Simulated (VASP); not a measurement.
# LiCl (Fm-3m) in VASP: single point with r2SCAN

Aim: the single point of LiCl with r2SCAN.

Program: VASP 6.6.1. These are calculated values, not measurements. Logs are shortened: lines on timing, memory, paths and dates and some standing lists are left out, and cuts for length are marked.

### Step 1. The cell of the first run

It takes space group Fm-3m (No. 225, cubic). The conventional cell has a = 5.065 Å, b = 5.065 Å, c = 5.065 Å, α = 90.00°, β = 90.00°, γ = 90.00°. Li (site symmetry m-3m) has 6 Cl at 2.53 Å within 3.3 Å. Cl (site symmetry m-3m) has 6 Li at 2.53 Å within 3.3 Å.

### Step 2. Single point, r2SCAN

The input, POSCAR:

```
LiCl
1.0
    0.0000000000      2.5323696938      2.5323696938
    2.5323696938      0.0000000000      2.5323696938
    2.5323696938      2.5323696938      0.0000000000
Li Cl
1 1
Direct
    0.0000000000      0.0000000000      0.0000000000
    0.5000000000      0.5000000000      0.5000000000
```

The input, INCAR.step1:

```
PREC = Accurate
ENCUT = 830
ISMEAR = 0
SIGMA = 0.02
LREAL = False
LASPH = True
NELM = 120
NBANDS = 12
GGA = PE
ALGO = Normal
EDIFF = 1E-5
LWAVE = True
LCHARG = False
GGA_COMPAT = False
```

The input, INCAR.step2:

```
PREC = Accurate
ENCUT = 830
EDIFF = 1E-6
ISMEAR = 0
SIGMA = 0.02
LREAL = False
LASPH = True
NELM = 120
ALGO = Normal
ISIF = 2
LWAVE = False
LCHARG = True
METAGGA = R2SCAN
LMIXTAU = True
LELF = True
LVHAR = True
NBANDS = 12
ISTART = 1
GGA_COMPAT = False
```

The input, KPOINTS:

```
regular mesh
0
Gamma
  8 8 8
```

Potentials or basis: VASP PAW PBE potentials, release 64 (Li_sv, Cl).

Started as:

```
$ cat potpaw_PBE.64/Li_sv/POTCAR potpaw_PBE.64/Cl/POTCAR > POTCAR
$ cp INCAR.step1 INCAR
$ mpirun -np 1 vasp_std > vasp.out
$ cp INCAR.step2 INCAR
$ mpirun -np 1 vasp_std > vasp.out
```

OUTCAR:

```text
PREC = Accurate
   ENCUT = 830
   EDIFF = 1E-6
   ISMEAR = 0
   LREAL = False
   LASPH = True
   NELM = 120
   ISIF = 2
   METAGGA = R2SCAN
   ISTART = 1

 ion  position               nearest neighbor table
   1  0.000  0.000  0.000-   2 2.53   2 2.53   2 2.53   2 2.53   2 2.53   2 2.53
   2  0.500  0.500  0.500-   1 2.53   1 2.53   1 2.53   1 2.53   1 2.53   1 2.53

  LATTYP: Found a face centered cubic cell.
 ALAT       =     5.0647393876

  Lattice vectors:

 A1 = (   0.0000000000,   2.5323696938,   2.5323696938)
 A2 = (   2.5323696938,   0.0000000000,   2.5323696938)
 A3 = (   2.5323696938,   2.5323696938,   0.0000000000)

Analysis of symmetry for initial positions (statically):
=====================================================================
 Subroutine PRICEL returns:
 Original cell was already a primitive cell.

 Routine SETGRP: Setting up the symmetry group for a
 face centered cubic supercell.

 Subroutine GETGRP returns: Found 48 space group operations
 (whereof 48 operations were pure point group operations)
 out of a pool of 48 trial point group operations.

The static configuration has the point symmetry O_h .

Analysis of symmetry for dynamics (positions and initial velocities):
=====================================================================
 Subroutine PRICEL returns:
 Original cell was already a primitive cell.

 Routine SETGRP: Setting up the symmetry group for a
 face centered cubic supercell.

 Subroutine GETGRP returns: Found 48 space group operations
 (whereof 48 operations were pure point group operations)
 out of a pool of 48 trial point group operations.

The dynamic configuration has the point symmetry O_h .

 Subroutine INISYM returns: Found 48 space group operations
 (whereof 48 operations are pure point group operations),
 and found     1 'primitive' translations

----------------------------------------------------------------------------------------

                                     Primitive cell

  volume of cell :      32.4796

  direct lattice vectors                    reciprocal lattice vectors
     0.000000000  2.532369694  2.532369694    -0.197443525  0.197443525  0.197443525
     2.532369694  0.000000000  2.532369694     0.197443525 -0.197443525  0.197443525
     2.532369694  2.532369694  0.000000000     0.197443525  0.197443525 -0.197443525

  length of vectors
     3.581311566  3.581311566  3.581311566     0.341982218  0.341982218  0.341982218

  position of ions in fractional coordinates (direct lattice)
     0.000000000  0.000000000  0.000000000
     0.500000000  0.500000000  0.500000000

  ion indices of the primitive-cell ions
   primitive index   ion index
                 1           1
                 2           2

----------------------------------------------------------------------------------------

 KPOINTS: regular mesh

Automatic generation of k-mesh.
 Grid dimensions read from file:
 generate k-points for:    8    8    8

 Generating k-lattice:

  Cartesian coordinates                     Fractional coordinates (reciprocal lattice)
    -0.024680441  0.024680441  0.024680441     0.125000000  0.000000000  0.000000000
     0.024680441 -0.024680441  0.024680441     0.000000000  0.125000000  0.000000000
     0.024680441  0.024680441 -0.024680441     0.000000000  0.000000000  0.125000000

  Length of vectors
     0.042747777  0.042747777  0.042747777

  Shift w.r.t. Gamma in fractional coordinates (k-lattice)
     0.000000000  0.000000000  0.000000000

 Subroutine IBZKPT returns following result:
 ===========================================

 Found     29 irreducible k-points:

 Following reciprocal coordinates:
            Coordinates               Weight
  0.000000  0.000000  0.000000      1.000000
  0.125000  0.000000  0.000000      8.000000
  0.250000  0.000000  0.000000      8.000000
  0.375000  0.000000  0.000000      8.000000
  0.500000  0.000000  0.000000      4.000000
  0.125000  0.125000  0.000000      6.000000
[... 16 lines left out ...]
  0.500000  0.250000  0.125000     48.000000
 -0.375000  0.250000  0.125000     24.000000
 [... further k-points ...]
   k-points           NKPTS =     29   k-points in BZ     NKDIM =     29   number of bands    NBANDS=     12
   number of dos      NEDOS =    301   number of ions     NIONS =      2
   total plane-waves  NPLWV =  46656
   dimension x,y,z NGX =    36 NGY =   36 NGZ =   36
   dimension x,y,z NGXF=    72 NGYF=   72 NGZF=   72
   ions per type =               1   1
   NGX,Y,Z   is equivalent  to a cutoff of  16.71, 16.71, 16.71 a.u.
   NGXF,Y,Z  is equivalent  to a cutoff of  33.42, 33.42, 33.42 a.u.
 SYSTEM =  unknown system
   PREC   = accura    normal or accurate (medium, high low for compatibility)
   ISTART =      1    job   : 0-new  1-cont  2-samecut
   ICHARG =      0    charge: 1-file 2-atom 10-const
   ISPIN  =      1    spin polarized calculation?
   LNONCOLLINEAR =      F non collinear calculations
   LSORBIT =      F    spin-orbit coupling
   LASPH  =      T    aspherical Exc in radial PAW
   ENCUT  =  830.0 eV  61.00 Ry    7.81 a.u.   8.41  8.41  8.41*2*pi/ulx,y,z
   NELM   =    120;   NELMIN=  2; NELMDL=  0     # of ELM steps
   EDIFF  = 0.1E-05   stopping-criterion for ELM
   LREAL  =      F    real-space projection
   EDIFFG = 0.1E-04   stopping-criterion for IOM
   NSW    =      0    number of steps for IOM
   IBRION =     -1    ionic relax: 0-MD 1-quasi-New 2-CG
   NFREE  =      0    steps in history (QN), initial steepest desc. (CG)
   ISIF   =      2    stress and relaxation
   ISYM   =      2    0-nonsym 1-usesym 2-fastsym
   POTIM  = 0.5000    time-step for ionic-motion
   TEBEG  =    0.0;   TEEND  =   0.0 temperature during run
   PSTRESS=    0.0 pullay stress
   NELECT =      10.0000    total number of electrons
   NUPDOWN=      -1.0000    fix difference up-down
   EMIN   =  10.00;   EMAX   =-10.00  energy-range for DOS
   EFERMI =   0.00;   METHOD = LEGACY
   ISMEAR =     0;   SIGMA  =   0.02  broadening in eV -4-tet -1-fermi 0-gaus
   EFERMI_NEDOS =   21; number of points for ismear=-14 and -15
   IALGO  =     38    algorithm
   IMIX   =      4    mixing-type and parameters
     AMIX     =   0.40;   BMIX     =  1.00
     AMIX_MAG =   1.60;   BMIX_MAG =  1.00
  volume/ion in A,a.u.               =      16.24       109.59
  Fermi-wavevector in a.u.,A,eV,Ry     =   1.105446  2.088991 16.626482  1.222012
  Thomas-Fermi vector in A             =   2.241934
   LORBIT       =      0    0 simple, 1 ext, 2 COOP (PROOUT), +10 PAW based schemes
   METAGGA = R2SCAN    functional components
   LHFCALC =     F    Hartree Fock is set to
   AEXX    =    0.0000 exact exchange contribution
   IVDW    =     0    specifies the selected vdW correction
   LEPSILON=     F    determine dielectric tensor
   LRPA    =     F    only Hartree local field effects (RPA)
 non-spin polarized calculation
 Gauss-broadening in eV      SIGMA  =   0.02
  energy-cutoff  :      830.00
  volume of cell :       32.48
 maximum number of plane-waves:      1807
 NGX is ok and might be reduce to    36

 number of electron      10.0000001 magnetization

 Free energy of the ion-electron system (eV)
  ---------------------------------------------------
  ext. energy  EPLUGINS =         0.00000000
  ---------------------------------------------------
  free energy    TOTEN  =       -12.58848688 eV

  energy without entropy =      -12.58848688  energy(sigma->0) =      -12.58848688

 E-fermi :   0.7408     XC(G=0):  -9.3390

 val. band max:        0.4828725111   @ k =   0.0000   0.0000   0.0000
 cond. band min:       8.0310022825   @ k =   0.0000   0.0000   0.0000
 fundamental gap:      7.5481297714
 Fermi energy:         0.7408454242

 k-point     1 :       0.0000    0.0000    0.0000
  band No.  band energies     occupation
      1     -44.2711      2.00000
      2     -13.6409      2.00000
      3       0.4829      2.00000
      4       0.4829      2.00000
      5       0.4829      2.00000
      6       8.0310      0.00000
      7      13.1751      0.00000
      8      13.1751      0.00000
      9      13.1751      0.00000
     10      15.9631      0.00000
     11      15.9631      0.00000
     12      16.5804      0.00000

 k-point     2 :       0.1250    0.0000    0.0000
  band No.  band energies     occupation
      1     -44.2706      2.00000
      2     -13.5570      2.00000
      3      -0.0641      2.00000
      4       0.4362      2.00000
      5       0.4362      2.00000
      6       8.4784      0.00000
      7      12.4597      0.00000
      8      13.1698      0.00000
      9      13.1698      0.00000
     10      14.5552      0.00000
     11      14.5552      0.00000
     12      17.0119      0.00000

 k-point     3 :       0.2500    0.0000    0.0000
  band No.  band energies     occupation
      1     -44.2695      2.00000
      2     -13.3426      2.00000
      3      -1.1837      2.00000
      4       0.3296      2.00000
      5       0.3296      2.00000
      6       8.7346      0.00000
      7      12.0665      0.00000
      8      12.0665      0.00000
      9      12.5547      0.00000
     10      15.3530      0.00000
     11      15.3530      0.00000
     12      17.5981      0.00000
[... 286 lines left out ...]
 k-point    23 :       0.5000    0.2500    0.1250
  band No.  band energies     occupation
      1     -44.2677      2.00000
      2     -12.9633      2.00000
      3      -1.9823      2.00000
      4      -0.8245      2.00000
      5      -0.0565      2.00000
      6       9.8135      0.00000
      7      10.7609      0.00000
      8      11.7821      0.00000
      9      13.0500      0.00000
     10      16.1042      0.00000
     11      19.2600      0.00000
     12      19.8000      0.00000

 k-point    24 :      -0.3750    0.2500    0.1250
  band No.  band energies     occupation
      1     -44.2674      2.00000
      2     -12.8745      2.00000
      3      -2.2383      2.00000
      4      -0.9255      2.00000
      5      -0.1520      2.00000
      6       9.5888      0.00000
      7      10.7079      0.00000
      8      12.0016      0.00000
      9      13.4956      0.00000
     10      17.1693      0.00000
     11      18.1007      0.00000
     12      19.9337      0.00000

 [... further k-points ...]
[... 5 lines left out ...]
  --------------------------------------------------------------------------------------
  -------------------------------------------------------------------------------------
  Total        0.1091057      0.1091057      0.1091057     -0.0000000     -0.0000000      0.0000000
  in kB        5.3820349      5.3820349      5.3820349     -0.0000000     -0.0000000      0.0000000
  external PRESSURE =       5.3820349 kB  Pullay stress =       0.0000000 kB

 VOLUME and BASIS-vectors are now :
 -----------------------------------------------------------------------------
  energy-cutoff  :      830.00
  volume of cell :       32.48
      direct lattice vectors                 reciprocal lattice vectors
     0.000000000  2.532369694  2.532369694    -0.197443525  0.197443525  0.197443525
     2.532369694  0.000000000  2.532369694     0.197443525 -0.197443525  0.197443525
     2.532369694  2.532369694  0.000000000     0.197443525  0.197443525 -0.197443525

 POSITION                                       TOTAL-FORCE (eV/Angst)
 -----------------------------------------------------------------------------------
      0.00000      0.00000      0.00000        -0.000000     -0.000000     -0.000000
      2.53237      2.53237      2.53237         0.000000      0.000000      0.000000
 -----------------------------------------------------------------------------------
    total drift:                                0.000000      0.000000      0.000000

  FREE ENERGIE OF THE ION-ELECTRON SYSTEM (eV)
  ---------------------------------------------------
  free  energy   TOTEN  =       -12.5884868809 eV

  energy  without entropy=      -12.5884868809  energy(sigma->0) =      -12.58848688
```

It took 86 s on 1 thread of Intel Xeon 8481C, shared host; peak memory 0.21 GiB.

Results:

| Quantity | Value |
| --- | --- |
| Free energy | -12.5885 eV |
| Pressure | 0.5 GPa |
| Band gap on the k mesh | 7.55 eV |

Levels at points of the mesh, in eV from the valence-band top:
```
           k point  band 3  band 4  band 5  band 6  band 7  band 8
(0.00, 0.00, 0.00)    0.00    0.00    0.00    7.55   12.69   12.69
(0.50, 0.00, 0.00)   -3.00   -0.29   -0.29    7.58   10.32   10.32
(0.50, 0.50, 0.00)   -3.11   -1.20   -1.20    8.86    8.87   13.93
```

Caveat: the PAW data sets were made with another functional, which shifts forces and pressure a little.
